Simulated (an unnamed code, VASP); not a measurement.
One calculation of Hf, two programs

INCAR

```
  ALGO = Normal
  EDIFF = 1E-6
  ENCUT = 520
  ISIF = 2
  ISMEAR = 0
  LASPH = T
  LCHARG = F
  LREAL = F
  LWAVE = F
  NBANDS = 17
  NELM = 60
  PREC = Accurate
  SIGMA = 0.1
```

The input KPOINTS:

```
k-points
0
Gamma
  6 6 4
```

POSCAR

```
Hf
1.0
    3.1923846300      0.0000000000      0.0000000000
   -1.5961923200      2.7646861900      0.0000000000
    0.0000000000      0.0000000000      5.0450416400
Hf
2
Direct
    0.3333333300      0.6666666700      0.2500000000
    0.6666666700      0.3333333300      0.7500000000
```

Input for the unnamed code:

```yaml
crystal:
  lattice:
    - [3.19238463, 0.0, 0.0]
    - [-1.59619232, 2.76468619, 0.0]
    - [0.0, 0.0, 5.04504164]
  atoms:
    - { symbol: Hf, position: [0.33333333, 0.66666667, 0.25] }
    - { symbol: Hf, position: [0.66666667, 0.33333333, 0.75] }
basis:
  ecutwfc: 420
kpoints:
  mp_grid: { grid: [6, 6, 4] }
hamiltonian:
  xc: lda
  pseudopotentials: { kind: paw, paw: { folder: soft_1 } }
scf:
  occupations: { method: gaussian, width: 0.1 }
output:
  forces: true
  stress: true
  eigenvalues: true
```

Alike in both runs: task single point; functional LDA; k mesh 6 × 6 × 4; occupations gaussian, width 0.1 eV; no spin polarisation.

|  | VASP | unnamed code |
| --- | --- | --- |
| version | VASP 6.6.1 | unnamed code |
| potentials or method | VASP PAW LDA potentials, release 64 (Hf_pv), cutoff 520 eV | scalar-relativistic, plane waves, PAW |
| valence electrons in the cell | 20 | 52 |

|  | VASP | unnamed code | unnamed code less VASP |
| --- | --- | --- | --- |
| gap on the k mesh at the Fermi level (eV) | none | none | - |
| pressure (GPa) | -7.1 | -7.2 | 0.00 |
| traceless stress, the component that is largest in VASP (GPa) | 0.33 | 0.39 | +0.060 |

LDA's correlation is that of Perdew and Zunger in VASP and of Perdew and Wang (1992) in the unnamed code. A gap of «none» marks a metal or a gap that the smearing closes. VASP's potentials hold 20 valence electrons a cell and the unnamed code's 52, so a difference there can come from the potentials and not from the codes.

The k mesh is coarse, so the values compare programs but aren't converged. Neither program's run includes spin-orbit coupling.

Cost of the runs:

- unnamed code: 0.55 s of wall time on 4 threads of an Intel Xeon Platinum 8488C (Sapphire Rapids), started by `dft run input.yaml --threads 4 --pin off --max-ram 10240MiB --backend cpu --events-out ev --progress --plain --runs-dir out`.

Each run was timed once on a host shared with other jobs, which can slow it. A run may also have computed things that aren't shown. The unnamed code was a development build. These times show the scale of the cost.
